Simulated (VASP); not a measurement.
# InTe4 (Pm-3m) in VASP: single point with PBE

Aim: the single point of InTe4 with PBE.

Everything below comes from runs of VASP 6.6.1. Logs are shortened: lines on timing, memory, paths and dates and some standing lists are left out, and cuts for length are marked.

## Step 1: The cell of the first run

It takes space group Pm-3m (No. 221, cubic). Conventional cell: a = 5.811 Å, b = 5.811 Å, c = 5.811 Å, α = 90.00°, β = 90.00°, γ = 90.00°. In (site symmetry m-3m) has 20 Te at 4.11 to 5.03 Å within 5.4 Å. Te (site symmetry 4/mmm) has 2 Te at 2.91 Å within 3.8 Å. Te (site symmetry m-3m) has 6 Te at 2.91 Å within 3.8 Å.

The cell was generated, and may not be a known phase.

## Step 2: Single point, PBE

The input, INCAR:

```
PREC = Accurate
ENCUT = 500
EDIFF = 1E-6
ISMEAR = 0
SIGMA = 0.2
LREAL = False
LASPH = True
NELM = 120
ALGO = Normal
ISIF = 2
LWAVE = False
LCHARG = True
GGA = PE
LELF = True
LVHAR = True
NBANDS = 26
GGA_COMPAT = False
```

The input, KPOINTS:

```
Automatic mesh
0
Gamma
  3 3 3
```

The input, POSCAR:

```
InTe4
1.0
    5.8114877527      0.0000000000      0.0000000000
    0.0000000000      5.8114877527      0.0000000000
    0.0000000000      0.0000000000      5.8114877527
In Te
1 4
Direct
    0.0000000000      0.0000000000      0.0000000000
    0.0000000000      0.5000000000      0.5000000000
    0.5000000000      0.0000000000      0.5000000000
    0.5000000000      0.5000000000      0.0000000000
    0.5000000000      0.5000000000      0.5000000000
```

Potentials or basis: VASP PAW PBE potentials, release 64 (In_d, Te).

Command:

```bash
$ cat potpaw_PBE.64/In_d/POTCAR potpaw_PBE.64/Te/POTCAR > POTCAR
$ mpirun -np 1 vasp_std > vasp.out
```

OUTCAR:

```text
PREC = Accurate
   ENCUT = 500
   EDIFF = 1E-6
   ISMEAR = 0
   LREAL = False
   LASPH = True
   NELM = 120
   ISIF = 2
   GGA = PE

 ion  position               nearest neighbor table
   1  0.000  0.000  0.000-
   2  0.000  0.500  0.500-   5 2.91   5 2.91
   3  0.500  0.000  0.500-   5 2.91   5 2.91
   4  0.500  0.500  0.000-   5 2.91   5 2.91
   5  0.500  0.500  0.500-   2 2.91   3 2.91   4 2.91   4 2.91   3 2.91   2 2.91

  LATTYP: Found a simple cubic cell.
 ALAT       =     5.8114877527

  Lattice vectors:

 A1 = (   5.8114877527,   0.0000000000,   0.0000000000)
 A2 = (   0.0000000000,   5.8114877527,   0.0000000000)
 A3 = (   0.0000000000,   0.0000000000,   5.8114877527)

Analysis of symmetry for initial positions (statically):
=====================================================================
 Subroutine PRICEL returns:
 Original cell was already a primitive cell.

 Routine SETGRP: Setting up the symmetry group for a
 simple cubic supercell.

 Subroutine GETGRP returns: Found 48 space group operations
 (whereof 48 operations were pure point group operations)
 out of a pool of 48 trial point group operations.

The static configuration has the point symmetry O_h .

Analysis of symmetry for dynamics (positions and initial velocities):
=====================================================================
 Subroutine PRICEL returns:
 Original cell was already a primitive cell.

 Routine SETGRP: Setting up the symmetry group for a
 simple cubic supercell.

 Subroutine GETGRP returns: Found 48 space group operations
 (whereof 48 operations were pure point group operations)
 out of a pool of 48 trial point group operations.

The dynamic configuration has the point symmetry O_h .

 Subroutine INISYM returns: Found 48 space group operations
 (whereof 48 operations are pure point group operations),
 and found     1 'primitive' translations

----------------------------------------------------------------------------------------

                                     Primitive cell

  volume of cell :     196.2736

  direct lattice vectors                    reciprocal lattice vectors
     5.811487753  0.000000000  0.000000000     0.172072977  0.000000000  0.000000000
     0.000000000  5.811487753  0.000000000     0.000000000  0.172072977  0.000000000
[... 68 lines left out ...]
   ENCUT  =  500.0 eV  36.75 Ry    6.06 a.u.  10.60 10.60 10.60*2*pi/ulx,y,z
   NELM   =    120;   NELMIN=  2; NELMDL= -5     # of ELM steps
   EDIFF  = 0.1E-05   stopping-criterion for ELM
   LREAL  =      F    real-space projection
   EDIFFG = 0.1E-04   stopping-criterion for IOM
   NSW    =      0    number of steps for IOM
   IBRION =     -1    ionic relax: 0-MD 1-quasi-New 2-CG
   NFREE  =      0    steps in history (QN), initial steepest desc. (CG)
   ISIF   =      2    stress and relaxation
   ISYM   =      2    0-nonsym 1-usesym 2-fastsym
   POTIM  = 0.5000    time-step for ionic-motion
   TEBEG  =    0.0;   TEEND  =   0.0 temperature during run
   PSTRESS=    0.0 pullay stress
   NELECT =      37.0000    total number of electrons
   NUPDOWN=      -1.0000    fix difference up-down
   EMIN   =  10.00;   EMAX   =-10.00  energy-range for DOS
   EFERMI =   0.00;   METHOD = LEGACY
   ISMEAR =     0;   SIGMA  =   0.20  broadening in eV -4-tet -1-fermi 0-gaus
   EFERMI_NEDOS =   21; number of points for ismear=-14 and -15
   IALGO  =     38    algorithm
   IMIX   =      4    mixing-type and parameters
     AMIX     =   0.40;   BMIX     =  1.00
     AMIX_MAG =   1.60;   BMIX_MAG =  1.00
  volume/ion in A,a.u.               =      39.25       264.90
  Fermi-wavevector in a.u.,A,eV,Ry     =   0.938688  1.773864 11.988580  0.881136
  Thomas-Fermi vector in A             =   2.065925
   LORBIT       =      0    0 simple, 1 ext, 2 COOP (PROOUT), +10 PAW based schemes
   GGA     = PE    functional components
   LHFCALC =     F    Hartree Fock is set to
   AEXX    =    0.0000 exact exchange contribution
   IVDW    =     0    specifies the selected vdW correction
   LEPSILON=     F    determine dielectric tensor
   LRPA    =     F    only Hartree local field effects (RPA)
 non-spin polarized calculation
 Gauss-broadening in eV      SIGMA  =   0.20
  energy-cutoff  :      500.00
  volume of cell :      196.27
 maximum number of plane-waves:      5017
 NGX is ok and might be reduce to    42

 number of electron      36.9999984 magnetization

 Free energy of the ion-electron system (eV)
  ---------------------------------------------------
  ext. energy  EPLUGINS =         0.00000000
  ---------------------------------------------------
  free energy    TOTEN  =       -13.68559887 eV

  energy without entropy =      -13.55332570  energy(sigma->0) =      -13.61946229

 E-fermi :   3.9967     XC(G=0):  -8.3713

 val. band max:        3.9436536512   @ k =   0.3333   0.3333   0.0000
 cond. band min:       4.0487395160   @ k =   0.3333   0.3333   0.3333
 fundamental gap:      0.1050858648
 Fermi energy:         3.9967024470

 k-point     1 :       0.0000    0.0000    0.0000
  band No.  band energies     occupation
      1     -10.2137      2.00000
      2     -10.2137      2.00000
      3     -10.2129      2.00000
      4     -10.2129      2.00000
      5     -10.2129      2.00000
      6      -9.8712      2.00000
[... 105 lines left out ...]
     25       7.4285      0.00000
     26       9.8460      0.00000

------------------------ aborting loop because EDIFF is reached ----------------------------------------

  FORCE on cell =-STRESS in cart. coord.  units (eV):
  Direction    XX          YY          ZZ          XY          YZ          ZX
  --------------------------------------------------------------------------------------
  -------------------------------------------------------------------------------------
  Total        0.0775624      0.0775624      0.0775624      0.0000000     -0.0000000      0.0000000
  in kB        0.6331405      0.6331405      0.6331405      0.0000000     -0.0000000      0.0000000
  external PRESSURE =       0.6331405 kB  Pullay stress =       0.0000000 kB

 VOLUME and BASIS-vectors are now :
 -----------------------------------------------------------------------------
  energy-cutoff  :      500.00
  volume of cell :      196.27
      direct lattice vectors                 reciprocal lattice vectors
     5.811487753  0.000000000  0.000000000     0.172072977  0.000000000  0.000000000
     0.000000000  5.811487753  0.000000000     0.000000000  0.172072977  0.000000000
     0.000000000  0.000000000  5.811487753     0.000000000  0.000000000  0.172072977

 POSITION                                       TOTAL-FORCE (eV/Angst)
 -----------------------------------------------------------------------------------
      0.00000      0.00000      0.00000         0.000000      0.000000      0.000000
      0.00000      2.90574      2.90574         0.000000      0.000000      0.000000
      2.90574      0.00000      2.90574         0.000000      0.000000      0.000000
      2.90574      2.90574      0.00000         0.000000      0.000000      0.000000
      2.90574      2.90574      2.90574         0.000000      0.000000      0.000000
 -----------------------------------------------------------------------------------
    total drift:                               -0.000000     -0.000000      0.000000

  FREE ENERGIE OF THE ION-ELECTRON SYSTEM (eV)
  ---------------------------------------------------
  free  energy   TOTEN  =       -13.6855988670 eV

  energy  without entropy=      -13.5533257036  energy(sigma->0) =      -13.61946229
```

stdout:

```text
POSCAR found type information on POSCAR InTe
 POSCAR found :  2 types and       5 ions
 scaLAPACK will be used
 LDA part: xc-table for (Slater+PW92), standard interpolation
 POSCAR, INCAR and KPOINTS ok, starting setup
 FFT: planning ... GRIDC
 FFT: planning ... GRID_SOFT
 FFT: planning ... GRID
 WAVECAR not read
 entering main loop
```

Run time: 30 s. Hardware: 1 thread of Intel Xeon (Emerald Rapids), shared host; peak memory 0.25 GiB.

Results:

```
Free energy            : -13.6856 eV
Pressure               : 0.1 GPa
Band gap on the k mesh : zero (an odd number of electrons rules out a gap without spin polarisation)
```

Caveat: the k points lie up to 0.36 Å⁻¹ apart, too coarse for converged energies and pressures of a metal; spin-orbit coupling is left out, which moves the levels of the heavy elements; an odd number of electrons without spin polarisation forces a metal; a magnetic or distorted state may lie lower.

The gap in the log of VASP goes by the Fermi energy; the results here count the filled bands.